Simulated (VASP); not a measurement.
# Ga3As (P6/mmm) in VASP: single point with PBE

Aim: the single point of Ga3As with PBE.

Program: VASP 6.6.1. These are calculated values, not measurements. Logs are shortened: lines on timing, memory, paths and dates and some standing lists are left out, and cuts for length are marked.

## (1) The cell of the first run

Symmetry: P6/mmm, No. 191, hexagonal system. The conventional cell has a = 3.853 Å, b = 3.853 Å, c = 6.940 Å, α = 90.00°, β = 90.00°, γ = 120.00°. Ga (site symmetry -6m2) has 6 Ga at 2.22 Å within 2.9 Å. Ga (site symmetry 6/mmm) has 6 Ga at 2.22 Å within 2.9 Å. Within 4.6 Å of As (site symmetry 6/mmm) lie 14 Ga at 3.47 to 4.12 Å and 6 As at 3.85 Å.

The cell was generated, and may not be a known phase.

## (2) Single point, PBE

Input file INCAR:

```
ALGO     = Normal         # electronic algorithm
EDIFF    = 1E-6           # SCF threshold, eV
ENCUT    = 500            # plane-wave cutoff, eV
GGA      = PE             # functional
GGA_COMPAT= F            
ISIF     = 2              # what is computed and relaxed
ISMEAR   = 0              # smearing method
LASPH    = T              # aspherical terms in the spheres
LCHARG   = T              # write CHGCAR
LELF     = T              # ELF
LREAL    = F              # projectors in reciprocal space
LVHAR    = T            
LWAVE    = F              # write WAVECAR
NBANDS   = 30             # bands
NELM     = 120            # most SCF steps
PREC     = Accurate       # precision mode
SIGMA    = 0.1            # smearing width, eV
```

Input file KPOINTS:

```
k-points
0
Gamma
  6 6 4
```

Input file POSCAR:

```
Ga3As
1.0
    3.8533919500      0.0000000000      0.0000000000
   -1.9266959800      3.3371353200      0.0000000000
    0.0000000000      0.0000000000      6.9398003900
Ga As
3 1
Direct
    0.3333333300      0.6666666700      0.0000000000
    0.6666666700      0.3333333300      0.0000000000
    0.0000000000      0.0000000000      0.0000000000
    0.0000000000      0.0000000000      0.5000000000
```

Potentials or basis: VASP PAW PBE potentials, release 64 (Ga_d, As).

The run is started by

```
$ cat potpaw_PBE.64/Ga_d/POTCAR potpaw_PBE.64/As/POTCAR > POTCAR
$ mpirun -np 1 vasp_std > vasp.out
```

OUTCAR:

```text
EDIFF = 1E-6
   ENCUT = 500
   GGA = PE
   ISIF = 2
   ISMEAR = 0
   LASPH = T
   LREAL = F
   NELM = 120
   PREC = Accurate

 ion  position               nearest neighbor table
   1  0.333  0.667  0.000-   2 2.22   2 2.22   3 2.22   3 2.22   3 2.22   2 2.22
   2  0.667  0.333  0.000-   1 2.22   1 2.22   3 2.22   3 2.22   3 2.22   1 2.22
   3  0.000  0.000  0.000-   1 2.22   2 2.22   2 2.22   1 2.22   2 2.22   1 2.22
   4  0.000  0.000  0.500-

  LATTYP: Found a hexagonal cell.
 ALAT       =     3.8533919500
 C/A-ratio  =     1.8009588643

  Lattice vectors:

 A1 = (   3.8533919500,   0.0000000000,   0.0000000000)
 A2 = (  -1.9266959800,   3.3371353200,   0.0000000000)
 A3 = (   0.0000000000,   0.0000000000,   6.9398003900)

Analysis of symmetry for initial positions (statically):
=====================================================================
 Subroutine PRICEL returns:
 Original cell was already a primitive cell.

 Routine SETGRP: Setting up the symmetry group for a
 hexagonal supercell.

 Subroutine GETGRP returns: Found 24 space group operations
 (whereof 24 operations were pure point group operations)
 out of a pool of 24 trial point group operations.

The static configuration has the point symmetry D_6h.

Analysis of symmetry for dynamics (positions and initial velocities):
=====================================================================
 Subroutine PRICEL returns:
 Original cell was already a primitive cell.

 Routine SETGRP: Setting up the symmetry group for a
 hexagonal supercell.

 Subroutine GETGRP returns: Found 24 space group operations
 (whereof 24 operations were pure point group operations)
 out of a pool of 24 trial point group operations.

The dynamic configuration has the point symmetry D_6h.

 Subroutine INISYM returns: Found 24 space group operations
 (whereof 24 operations are pure point group operations),
 and found     1 'primitive' translations

----------------------------------------------------------------------------------------

                                     Primitive cell

  volume of cell :      89.2409

  direct lattice vectors                    reciprocal lattice vectors
     3.853391950  0.000000000  0.000000000     0.259511623  0.149829106  0.000000000
    -1.926695980  3.337135320  0.000000000     0.000000000  0.299658211  0.000000000
     0.000000000  0.000000000  6.939800390     0.000000000  0.000000000  0.144096364

  length of vectors
     3.853391950  3.853391953  6.939800390     0.299658211  0.299658211  0.144096364

  position of ions in fractional coordinates (direct lattice)
     0.333333330  0.666666670  0.000000000
     0.666666670  0.333333330  0.000000000
     0.000000000  0.000000000  0.000000000
     0.000000000  0.000000000  0.500000000

  ion indices of the primitive-cell ions
   primitive index   ion index
                 1           1
                 2           2
                 3           3
                 4           4

----------------------------------------------------------------------------------------

 KPOINTS: k-points

Automatic generation of k-mesh.
 Grid dimensions read from file:
 generate k-points for:    6    6    4

 Generating k-lattice:

  Cartesian coordinates                     Fractional coordinates (reciprocal lattice)
     0.043251937  0.024971518  0.000000000     0.166666667  0.000000000  0.000000000
     0.000000000  0.049943035  0.000000000     0.000000000  0.166666667  0.000000000
     0.000000000  0.000000000  0.036024091     0.000000000  0.000000000  0.250000000

  Length of vectors
     0.049943035  0.049943035  0.036024091

  Shift w.r.t. Gamma in fractional coordinates (k-lattice)
     0.000000000  0.000000000  0.000000000

 Subroutine IBZKPT returns following result:
 ===========================================

 Found     21 irreducible k-points:

 Following reciprocal coordinates:
            Coordinates               Weight
  0.000000  0.000000  0.000000      1.000000
  0.166667 -0.000000  0.000000      6.000000
  0.333333  0.000000  0.000000      6.000000
  0.500000  0.000000  0.000000      3.000000
  0.166667  0.166667  0.000000      6.000000
  0.333333  0.166667  0.000000     12.000000
[... 13 lines left out ...]
  0.333333  0.166667  0.500000     12.000000
  0.333333  0.333333  0.500000      2.000000
   k-points           NKPTS =     21   k-points in BZ     NKDIM =     21   number of bands    NBANDS=     30
   number of dos      NEDOS =    301   number of ions     NIONS =      4
   total plane-waves  NPLWV =  42336
   dimension x,y,z NGX =    28 NGY =   28 NGZ =   54
   dimension x,y,z NGXF=    56 NGYF=   56 NGZF=  108
   ions per type =               3   1
   NGX,Y,Z   is equivalent  to a cutoff of  12.08, 12.08, 12.94 a.u.
   NGXF,Y,Z  is equivalent  to a cutoff of  24.16, 24.16, 25.87 a.u.
 SYSTEM =  unknown system
   PREC   = accura    normal or accurate (medium, high low for compatibility)
   ISTART =      0    job   : 0-new  1-cont  2-samecut
   ICHARG =      2    charge: 1-file 2-atom 10-const
   ISPIN  =      1    spin polarized calculation?
   LNONCOLLINEAR =      F non collinear calculations
   LSORBIT =      F    spin-orbit coupling
   LASPH  =      T    aspherical Exc in radial PAW
   ENCUT  =  500.0 eV  36.75 Ry    6.06 a.u.   7.03  7.03 12.65*2*pi/ulx,y,z
   NELM   =    120;   NELMIN=  2; NELMDL= -5     # of ELM steps
   EDIFF  = 0.1E-05   stopping-criterion for ELM
   LREAL  =      F    real-space projection
   EDIFFG = 0.1E-04   stopping-criterion for IOM
   NSW    =      0    number of steps for IOM
   IBRION =     -1    ionic relax: 0-MD 1-quasi-New 2-CG
   NFREE  =      0    steps in history (QN), initial steepest desc. (CG)
   ISIF   =      2    stress and relaxation
   ISYM   =      2    0-nonsym 1-usesym 2-fastsym
   POTIM  = 0.5000    time-step for ionic-motion
   TEBEG  =    0.0;   TEEND  =   0.0 temperature during run
   PSTRESS=    0.0 pullay stress
   NELECT =      44.0000    total number of electrons
   NUPDOWN=      -1.0000    fix difference up-down
   EMIN   =  10.00;   EMAX   =-10.00  energy-range for DOS
   EFERMI =   0.00;   METHOD = LEGACY
   ISMEAR =     0;   SIGMA  =   0.10  broadening in eV -4-tet -1-fermi 0-gaus
   EFERMI_NEDOS =   21; number of points for ismear=-14 and -15
   IALGO  =     38    algorithm
   IMIX   =      4    mixing-type and parameters
     AMIX     =   0.40;   BMIX     =  1.00
     AMIX_MAG =   1.60;   BMIX_MAG =  1.00
  volume/ion in A,a.u.               =      22.31       150.56
  Fermi-wavevector in a.u.,A,eV,Ry     =   1.293315  2.444011 22.757980  1.672664
  Thomas-Fermi vector in A             =   2.424968
   LORBIT       =      0    0 simple, 1 ext, 2 COOP (PROOUT), +10 PAW based schemes
   GGA     = PE    functional components
   LHFCALC =     F    Hartree Fock is set to
   AEXX    =    0.0000 exact exchange contribution
   IVDW    =     0    specifies the selected vdW correction
   LEPSILON=     F    determine dielectric tensor
   LRPA    =     F    only Hartree local field effects (RPA)
 non-spin polarized calculation
 Gauss-broadening in eV      SIGMA  =   0.10
  energy-cutoff  :      500.00
  volume of cell :       89.24
 maximum number of plane-waves:      2279
   NGX = 15   NGY = 15   NGZ = 25

 number of electron      44.0000008 magnetization

 Free energy of the ion-electron system (eV)
  ---------------------------------------------------
  ext. energy  EPLUGINS =         0.00000000
  ---------------------------------------------------
  free energy    TOTEN  =        -5.68602287 eV

  energy without entropy =       -5.66512369  energy(sigma->0) =       -5.67557328

 E-fermi :   3.9273     XC(G=0):  -9.6479

 val. band max:        3.8811148999   @ k =   0.1667  -0.0000   0.2500
 cond. band min:       3.9505634578   @ k =   0.1667  -0.0000   0.5000
 fundamental gap:      0.0694485579
 Fermi energy:         3.9273104201

 k-point     1 :       0.0000    0.0000    0.0000
  band No.  band energies     occupation
      1     -13.7474      2.00000
      2     -12.7860      2.00000
      3     -12.7860      2.00000
      4     -12.6533      2.00000
      5     -12.6533      2.00000
      6     -12.6153      2.00000
[... 22 lines left out ...]
     29      11.5927      0.00000
     30      11.6634      0.00000

 k-point     2 :       0.1667   -0.0000    0.0000
  band No.  band energies     occupation
      1     -13.5704      2.00000
      2     -13.1698      2.00000
      3     -12.9898      2.00000
      4     -12.8379      2.00000
      5     -12.7498      2.00000
      6     -12.7070      2.00000
[... 22 lines left out ...]
     29       9.7456      0.00000
     30      10.5094      0.00000

 k-point     3 :       0.3333    0.0000    0.0000
  band No.  band energies     occupation
      1     -13.6401      2.00000
      2     -13.2011      2.00000
      3     -13.1397      2.00000
      4     -12.9754      2.00000
      5     -12.8775      2.00000
      6     -12.6938      2.00000
[... 22 lines left out ...]
     29      11.1057      0.00000
     30      11.3605      0.00000

 k-point     4 :       0.5000    0.0000    0.0000
  band No.  band energies     occupation
      1     -13.8221      2.00000
      2     -13.1271      2.00000
      3     -13.0919      2.00000
      4     -12.9237      2.00000
      5     -12.8865      2.00000
      6     -12.8369      2.00000
[... 517 lines left out ...]
     29      12.3531      0.00000
     30      12.7151      0.00000

 k-point    20 :       0.3333    0.1667    0.5000
  band No.  band energies     occupation
      1     -13.7173      2.00000
      2     -13.4302      2.00000
      3     -13.3630      2.00000
      4     -12.8543      2.00000
      5     -12.6836      2.00000
      6     -12.6229      2.00000
[... 22 lines left out ...]
     29      11.9150      0.00000
     30      12.1256      0.00000

 k-point    21 :       0.3333    0.3333    0.5000
  band No.  band energies     occupation
      1     -13.6130      2.00000
      2     -13.6036      2.00000
      3     -13.6036      2.00000
      4     -12.7177      2.00000
      5     -12.6783      2.00000
      6     -12.6783      2.00000
[... 22 lines left out ...]
     29      10.5478      0.00000
     30      10.5478      0.00000

------------------------ aborting loop because EDIFF is reached ----------------------------------------

  FORCE on cell =-STRESS in cart. coord.  units (eV):
  Direction    XX          YY          ZZ          XY          YZ          ZX
  --------------------------------------------------------------------------------------
  -------------------------------------------------------------------------------------
  Total       27.5923998     27.5923998     -4.3803676     -0.0000000      0.0000000     -0.0000000
  in kB      495.3772683    495.3772685    -78.6424725     -0.0000007      0.0000000     -0.0000000
  external PRESSURE =     304.0373548 kB  Pullay stress =       0.0000000 kB

 VOLUME and BASIS-vectors are now :
 -----------------------------------------------------------------------------
  energy-cutoff  :      500.00
  volume of cell :       89.24
      direct lattice vectors                 reciprocal lattice vectors
     3.853391950  0.000000000  0.000000000     0.259511623  0.149829106  0.000000000
    -1.926695980  3.337135320  0.000000000     0.000000000  0.299658211  0.000000000
     0.000000000  0.000000000  6.939800390     0.000000000  0.000000000  0.144096364

 POSITION                                       TOTAL-FORCE (eV/Angst)
 -----------------------------------------------------------------------------------
     -0.00000      2.22476      0.00000        -0.000000      0.000000      0.000000
      1.92670      1.11238      0.00000         0.000000      0.000000      0.000000
      0.00000      0.00000      0.00000        -0.000000      0.000000      0.000000
      0.00000      0.00000      3.46990        -0.000000      0.000000      0.000000
 -----------------------------------------------------------------------------------
    total drift:                                0.000000      0.000000     -0.000000

  FREE ENERGIE OF THE ION-ELECTRON SYSTEM (eV)
  ---------------------------------------------------
  free  energy   TOTEN  =        -5.6860228676 eV

  energy  without entropy=       -5.6651236926  energy(sigma->0) =       -5.67557328
```

Run time: 57 s. Hardware: 1 thread of Intel Xeon 8481C, shared host; peak memory 0.21 GiB.

What came out:

```yaml
Free_energy: -5.6860 eV
Pressure: 30.4 GPa
Band_gap_on_the_k_mesh: zero (bands 22 and 23 overlap by 1.47 eV)
```

Stress tensor (GPa, compression positive):
```
49.54  0.00  0.00
 0.00 49.54  0.00
 0.00  0.00 -7.86
```

Caveat: the stress differs along the axes, from -8 to 50 GPa.

The gap in the log of VASP goes by the Fermi energy; the results here count the filled bands.